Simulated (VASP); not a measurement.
Runs of VASP 6.6.1 on GaP. The structure is that of space group F-43m (No. 216), or close to it. The cells are those of the table. 

```csv
task,cell,cutoff (eV),gap on the mesh (eV),pressure (GPa)
single point,"a = 3.867 Å, angles 60.0°, 2 atoms",520,(b),-1.4
electric field gradients,"a = 3.893 Å, angles 58.7°, 2 atoms",400,1.41,-0.7
single point,"a = 3.873, b = 3.873, c = 3.854 Å, angles 60.2, 60.2, 59.7°, 2 atoms",520,1.44,-1.4
electric field gradients,"a = 3.905 Å, angles 60.0°, 2 atoms",520,1.43,-3.5
electric field gradients,"a = 3.816, b = 3.816, c = 3.854 Å, angles 59.7, 59.7, 60.7°, 2 atoms",520,1.24,1.1
single point,"a = 3.802 Å, angles 60.0°, 2 atoms",520,1.40,(a)
electric field gradients,"a = 3.828 Å, angles 60.0°, 2 atoms",520,1.43,1.1
electric field gradients,"a = 3.854 Å, angles 60.0°, 2 atoms",520,(c),-0.6
```

Alike in all rows: level PBEsol; potentials or basis VASP PAW PBE potentials, release 64 (Ga_d, P); no spin polarisation; k mesh 12 × 12 × 12; smearing fermi-dirac 0.08 eV.

Question: Estimate the missing entries.

Answer: (a) 3.0; (b) 1.49; (c) 1.47.

Caveats: the PAW data sets were made with another functional, which shifts forces and pressure a little.

A k mesh can miss the band edges, and the runs leave out spin-orbit coupling on Ga.

Cost: 8 timed runs behind this (inputs of 2 atoms) took 19 s to 1.9 min of wall time each (median 28 s), on one MPI rank of various AMD EPYC and Intel Xeon processors. Launch command: `mpirun -np 1 vasp_std > vasp.out`. The hosts were shared with other jobs, which can slow a run.
